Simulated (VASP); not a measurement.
# YN in VASP: a series of runs

The runs below take YN through single point, with PBE, BLYP+D4.

All numbers are computed with VASP 6.6.1; they aren't measurements. Logs are shortened: lines on timing, memory, paths and dates and some standing lists are left out, and cuts for length are marked.

### 1 The cell of the first run

It takes space group I4mm (No. 107, tetragonal). Conventional cell: a = 3.449 Å, b = 3.449 Å, c = 4.828 Å, α = 90.00°, β = 90.00°, γ = 90.00°. Y (site symmetry 4mm) has 6 N at 2.33 to 2.49 Å within 3.1 Å. Within 3.1 Å of N (site symmetry 4mm) lie 6 Y at 2.33 to 2.49 Å.

### 2 Single point, PBE (last atom moved by 0.08 Å along z, cell strained by -1.0% along z)

Input file INCAR:

```
ALGO = Normal ; EDIFF = 1E-8
EFERMI = MIDGAP ; ENCUT = 840
GGA = PE ; GGA_COMPAT = False
ISIF = 2 ; ISMEAR = 0
LASPH = True ; LCHARG = False
LREAL = False ; LWAVE = False
NBANDS = 28 ; NELM = 120
PREC = Accurate ; SIGMA = 0.03
```

Input file KPOINTS:

```
Automatic mesh
0
Gamma
  15 15 15
  0 0 0
```

Input file POSCAR:

```
YN
1.0
    0.0000000000      2.4385000000      2.4141150000
    2.4385000000      0.0000000000      2.4141150000
    2.4385000000      2.4385000000      0.0000000000
Y N
1 1
Direct
    0.0000000000      0.0000000000      0.0000000000
    0.5164035300      0.5164035300      0.4835964700
```

Potentials or basis: VASP PAW PBE potentials, release 64 (Y_sv, N).

Command:

```
cat potpaw_PBE.64/Y_sv/POTCAR potpaw_PBE.64/N/POTCAR > POTCAR
mpirun -np 1 vasp_std > vasp.out
```

OUTCAR:

```text
EDIFF = 1E-8
   EFERMI = MIDGAP
   ENCUT = 840
   GGA = PE
   ISIF = 2
   ISMEAR = 0
   LASPH = True
   LREAL = False
   NELM = 120
   PREC = Accurate

 ion  position               nearest neighbor table
   1  0.000  0.000  0.000-   2 2.33   2 2.44   2 2.44   2 2.44   2 2.44   2 2.49
   2  0.516  0.516  0.484-   1 2.33   1 2.44   1 2.44   1 2.44   1 2.44   1 2.49

  LATTYP: Found a body centered tetragonal cell.
 ALAT       =     3.4485597718
 C/A-ratio  =     1.4000714267

  Lattice vectors:

 A1 = (   0.0000000000,  -2.4385000000,  -2.4141150000)
 A2 = (   0.0000000000,   2.4385000000,  -2.4141150000)
 A3 = (   2.4385000000,   0.0000000000,   2.4141150000)

Analysis of symmetry for initial positions (statically):
=====================================================================
 Subroutine PRICEL returns:
 Original cell was already a primitive cell.

 Routine SETGRP: Setting up the symmetry group for a
 body centered tetragonal supercell.

 Subroutine GETGRP returns: Found  8 space group operations
 (whereof  8 operations were pure point group operations)
 out of a pool of 16 trial point group operations.

The static configuration has the point symmetry C_4v.

Analysis of symmetry for dynamics (positions and initial velocities):
=====================================================================
 Subroutine PRICEL returns:
 Original cell was already a primitive cell.

 Routine SETGRP: Setting up the symmetry group for a
 body centered tetragonal supercell.

 Subroutine GETGRP returns: Found  8 space group operations
 (whereof  8 operations were pure point group operations)
 out of a pool of 16 trial point group operations.

The dynamic configuration has the point symmetry C_4v.

 Subroutine INISYM returns: Found  8 space group operations
 (whereof  8 operations are pure point group operations),
 and found     1 'primitive' translations

----------------------------------------------------------------------------------------

                                     Primitive cell

  volume of cell :      28.7100

  direct lattice vectors                    reciprocal lattice vectors
     0.000000000  2.438500000  2.414115000    -0.205044084  0.205044084  0.207115237
     2.438500000  0.000000000  2.414115000     0.205044084 -0.205044084  0.207115237
     2.438500000  2.438500000  0.000000000     0.205044084  0.205044084 -0.207115237

  length of vectors
     3.431360296  3.431360296  3.448559772     0.356346565  0.356346565  0.356346565

  position of ions in fractional coordinates (direct lattice)
     0.000000000  0.000000000  0.000000000
     0.516403530  0.516403530  0.483596470

  ion indices of the primitive-cell ions
[... 80 lines left out ...]
   NFREE  =      0    steps in history (QN), initial steepest desc. (CG)
   ISIF   =      2    stress and relaxation
   ISYM   =      2    0-nonsym 1-usesym 2-fastsym
   POTIM  = 0.5000    time-step for ionic-motion
   TEBEG  =    0.0;   TEEND  =   0.0 temperature during run

   SCALEE = 1.0000    scale energy and forces
   PSTRESS=    0.0 pullay stress
   NELECT =      16.0000    total number of electrons
   NUPDOWN=      -1.0000    fix difference up-down
   EMIN   =  10.00;   EMAX   =-10.00  energy-range for DOS
   EFERMI =   0.00;   METHOD = MIDGAP
   ISMEAR =     0;   SIGMA  =   0.03  broadening in eV -4-tet -1-fermi 0-gaus
   EFERMI_NEDOS =   21; number of points for ismear=-14 and -15
   IALGO  =     38    algorithm
   IMIX   =      4    mixing-type and parameters
     AMIX     =   0.40;   BMIX     =  1.00
     AMIX_MAG =   1.60;   BMIX_MAG =  1.00
  volume/ion in A,a.u.               =      14.36        96.87
  Fermi-wavevector in a.u.,A,eV,Ry     =   1.347215  2.545868 24.694425  1.814989
  Thomas-Fermi vector in A             =   2.474984
   LORBIT       =      0    0 simple, 1 ext, 2 COOP (PROOUT), +10 PAW based schemes
   GGA     = PE    functional components
   LHFCALC =     F    Hartree Fock is set to
   AEXX    =    0.0000 exact exchange contribution
   IVDW    =     0    specifies the selected vdW correction
   LEPSILON=     F    determine dielectric tensor
   LRPA    =     F    only Hartree local field effects (RPA)

   CSHIFT  =0.1000    complex shift for real part using Kramers Kronig

   OMEGAMAX=  -1.0    maximum frequency
 non-spin polarized calculation
 Gauss-broadening in eV      SIGMA  =   0.03
  energy-cutoff  :      840.00
  volume of cell :       28.71
 maximum number of plane-waves:      1603
   NGX = 17   NGY = 17   NGZ = 17

 number of electron      16.0000000 magnetization

 Free energy of the ion-electron system (eV)
  ---------------------------------------------------
  ext. energy  EPLUGINS =         0.00000000
  ---------------------------------------------------
  free energy    TOTEN  =       -18.21505864 eV

  energy without entropy =      -18.21505864  energy(sigma->0) =      -18.21505864

 E-fermi :   4.3283     XC(G=0): -11.3291

 val. band max:        4.2405073478   @ k =   0.0000   0.0000   0.0000
 cond. band min:       4.4193527734   @ k =   0.4667   0.4667   0.0000
 fundamental gap:      0.1788454255
 Fermi energy:         4.3282817562

 k-point     1 :       0.0000    0.0000    0.0000
  band No.  band energies     occupation
      1     -36.4912      2.00000
      2     -16.1234      2.00000
      3     -16.1234      2.00000
      4     -16.1190      2.00000
      5      -8.7019      2.00000
      6       4.1845      2.00000
[... 541 lines left out ...]
     19      27.7426      0.00000
     20      28.8188      0.00000

 [... further k-points ...]

 [bands above 20 left out]

------------------------ aborting loop because EDIFF is reached ----------------------------------------

  FORCE on cell =-STRESS in cart. coord.  units (eV):
  Direction    XX          YY          ZZ          XY          YZ          ZX
  --------------------------------------------------------------------------------------
  -------------------------------------------------------------------------------------
  Total        0.6104536      0.6104536      1.3715597      0.0000000      0.0000000      0.0000000
  in kB       34.0666774     34.0666774     76.5405950      0.0000000      0.0000000      0.0000000
  external PRESSURE =      48.2246499 kB  Pullay stress =       0.0000000 kB

 VOLUME and BASIS-vectors are now :
 -----------------------------------------------------------------------------
  energy-cutoff  :      840.00
  volume of cell :       28.71
      direct lattice vectors                 reciprocal lattice vectors
     0.000000000  2.438500000  2.414115000    -0.205044084  0.205044084  0.207115237
     2.438500000  0.000000000  2.414115000     0.205044084 -0.205044084  0.207115237
     2.438500000  2.438500000  0.000000000     0.205044084  0.205044084 -0.207115237

 POSITION                                       TOTAL-FORCE (eV/Angst)
 -----------------------------------------------------------------------------------
      0.00000      0.00000      0.00000         0.000000      0.000000      0.228168
      2.43850      2.43850      2.49332         0.000000      0.000000     -0.228168
 -----------------------------------------------------------------------------------
    total drift:                               -0.000001     -0.000001     -0.000009

  FREE ENERGIE OF THE ION-ELECTRON SYSTEM (eV)
  ---------------------------------------------------
  free  energy   TOTEN  =       -18.2150586391 eV

  energy  without entropy=      -18.2150586371  energy(sigma->0) =      -18.21505864
```

Wall time 15 min (1 thread of AMD EPYC 7R43 (Zen 3), shared host); peak memory 0.47 GiB.

Results:

| Property | Result |
| --- | --- |
| Free energy | -18.2151 eV |
| Pressure | 4.8 GPa |
| Largest force | 0.228 eV/Å |
| Band gap on the k mesh | 0.18 eV (least direct gap 0.58 eV) |

Forces in eV/Å, atoms in the order of the input:
```
Y    0.000  0.000  0.228
N    0.000  0.000 -0.228
```

Caveat: the cell differs from its parent crystal (last atom moved by 0.08 Å along z, cell strained by -1.0% along z); the cell stands under pressure; an odd mesh through Γ misses points on the zone boundary, where band edges can lie.

### 3 Single point, BLYP+D4

This run uses another cell than the first one, of 14.56 Å³/atom.

Input file INCAR:

```
PREC = Accurate ; ENCUT = 600
EDIFF = 1E-6 ; ISMEAR = -1
SIGMA = 0.05 ; LREAL = False
LASPH = True ; NELM = 120
ALGO = Normal ; ISIF = 2
LWAVE = False ; LCHARG = True
GGA = B5 ; ALDAX = 1.0
AGGAX = 1.0 ; AGGAC = 1.0
ALDAC = 0.0 ; IVDW = 13
VDW_S6 = 1.0 ; VDW_S8 = 2.34076671
VDW_A1 = 0.44488865 ; VDW_A2 = 4.0933009
LELF = True ; LVHAR = True
NBANDS = 15 ; GGA_COMPAT = False
```

Input file KPOINTS:

```
Automatic mesh
0
Gamma
  9 9 9
```

Input file POSCAR:

```
YN
1.0
    0.0000000000      2.4417252975      2.4417252975
    2.4417252975      0.0000000000      2.4417252975
    2.4417252975      2.4417252975      0.0000000000
Y N
1 1
Direct
    0.0000000000      0.0000000000      0.0000000000
    0.5000000000      0.5000000000      0.5000000000
```

Potentials or basis: VASP PAW PBE potentials, release 64 (Y_sv, N).

Command:

```
cat potpaw_PBE.64/Y_sv/POTCAR potpaw_PBE.64/N/POTCAR > POTCAR
mpirun -np 1 vasp_std > vasp.out
```

OUTCAR:

```text
PREC = Accurate
   ENCUT = 600
   EDIFF = 1E-6
   ISMEAR = -1
   LREAL = False
   LASPH = True
   NELM = 120
   ISIF = 2
   GGA = B5
   IVDW = 13

 ion  position               nearest neighbor table
   1  0.000  0.000  0.000-   2 2.44   2 2.44   2 2.44   2 2.44   2 2.44   2 2.44
   2  0.500  0.500  0.500-   1 2.44   1 2.44   1 2.44   1 2.44   1 2.44   1 2.44

  LATTYP: Found a face centered cubic cell.
 ALAT       =     4.8834505950

  Lattice vectors:

 A1 = (   0.0000000000,   2.4417252975,   2.4417252975)
 A2 = (   2.4417252975,   0.0000000000,   2.4417252975)
 A3 = (   2.4417252975,   2.4417252975,   0.0000000000)

Analysis of symmetry for initial positions (statically):
=====================================================================
 Subroutine PRICEL returns:
 Original cell was already a primitive cell.

 Routine SETGRP: Setting up the symmetry group for a
 face centered cubic supercell.

 Subroutine GETGRP returns: Found 48 space group operations
 (whereof 48 operations were pure point group operations)
 out of a pool of 48 trial point group operations.

The static configuration has the point symmetry O_h .

Analysis of symmetry for dynamics (positions and initial velocities):
[... 174 lines left out ...]
      8       4.6350      1.93864
      9       7.7759      0.00000
     10       7.7759      0.00000
     11       7.7759      0.00000
     12       9.1302      0.00000
     13       9.7285      0.00000
     14       9.7285      0.00000
[... 401 lines left out ...]
      2     -16.7695      2.00000
      3     -16.2638      2.00000
      4     -16.2638      2.00000
      5      -7.7442      2.00000
      6       3.0673      2.00000
      7       4.2489      1.99997
      8       4.2489      1.99997
      9       5.0130      0.03234
     10      11.3476      0.00000
     11      11.7914      0.00000
     12      12.3298      0.00000
     13      12.3298      0.00000
     14      15.0912      0.00000
     15      16.6076      0.00000

 [... further k-points ...]

------------------------ aborting loop because EDIFF is reached ----------------------------------------

  DFT-D4 for vdW energy calculation

  Edisp (eV):   -1.11439

  FORCE on cell =-STRESS in cart. coord.  units (eV):
  Direction    XX          YY          ZZ          XY          YZ          ZX
  --------------------------------------------------------------------------------------
  -------------------------------------------------------------------------------------
  Total      -0.00524    -0.00524    -0.00524     0.00000    -0.00000     0.00000
  in kB      -0.28808    -0.28808    -0.28808     0.00000    -0.00000     0.00000
  external pressure =       -0.29 kB  Pullay stress =        0.00 kB

 VOLUME and BASIS-vectors are now :
 -----------------------------------------------------------------------------
  energy-cutoff  :      600.00
  volume of cell :       29.12
      direct lattice vectors                 reciprocal lattice vectors
     0.000000000  2.441725298  2.441725298    -0.204773240  0.204773240  0.204773240
     2.441725298  0.000000000  2.441725298     0.204773240 -0.204773240  0.204773240
     2.441725298  2.441725298  0.000000000     0.204773240  0.204773240 -0.204773240

 POSITION                                       TOTAL-FORCE (eV/Angst)
 -----------------------------------------------------------------------------------
      0.00000      0.00000      0.00000         0.000000      0.000000      0.000000
      2.44173      2.44173      2.44173        -0.000000     -0.000000     -0.000000
 -----------------------------------------------------------------------------------
    total drift:                                0.000000      0.000000      0.000000

  FREE ENERGIE OF THE ION-ELECTRON SYSTEM (eV)
  ---------------------------------------------------
  free  energy   TOTEN  =       -18.1822297259 eV

  energy  without entropy=      -18.1820989212  energy(sigma->0) =      -18.18216432
```

It took 51 s on 1 thread of AMD EPYC 7R13 (Zen 3), shared host; peak memory 0.15 GiB.

Results:

* Free energy: -18.1822 eV
* Pressure: 0.0 GPa
* Band gap on the k mesh: 0.38 eV (least direct gap 0.76 eV)
* Dispersion energy per atom: -0.557 eV

Caveat: the PAW data sets were made with another functional, which shifts forces and pressure a little; an odd mesh through Γ misses points on the zone boundary, where band edges can lie.
